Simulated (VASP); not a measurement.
**BP (zincblende type): single point with r2SCAN**

BP (zincblende type):

```xyz
2
Lattice="0.0000 2.1056 2.1056 2.1056 0.0000 2.1056 2.1056 2.1056 0.0000" Properties=species:S:1:pos:R:3 pbc="T T T"
B     0.0000    0.0000    0.0000
P     1.0528    1.0528    1.0528
```

```json
{"Program": "VASP 6.6.1", "Task": "single point", "Functional": "r2SCAN", "Potentials or basis": "VASP PAW PBE potentials, release 64 (B, P)", "Cutoff": "550 eV", "k mesh": "16 × 16 × 16", "Occupations": "fermi-dirac, width 0.08 eV", "Spin": "no spin polarisation"}
```

| Item | Value |
| --- | --- |
| Pressure | 56.2 GPa |
| Band gap on the k mesh | 1.05 eV (least direct gap 4.13 eV) |

Levels at points of the mesh, in eV from the valence-band top:
```csv
k point,band 2,band 3,band 4,band 5,band 6,band 7
"(0.00, 0.00, 0.00)",0.00,0.00,0.00,4.13,4.13,4.13
"(0.50, 0.00, 0.00)",-11.27,-2.11,-2.11,5.18,5.18,5.66
"(0.50, 0.50, 0.00)",-10.37,-5.19,-5.19,1.05,1.76,15.38
```

Wall time 97 s on 1 thread of Intel(R) Xeon(R) Processor (Emerald Rapids), with other jobs on the host, peak memory 0.16 GiB.

Caveat: the cell stands under pressure; the PAW data sets were made with another functional, which shifts forces and pressure a little. A k mesh can miss the band edges.
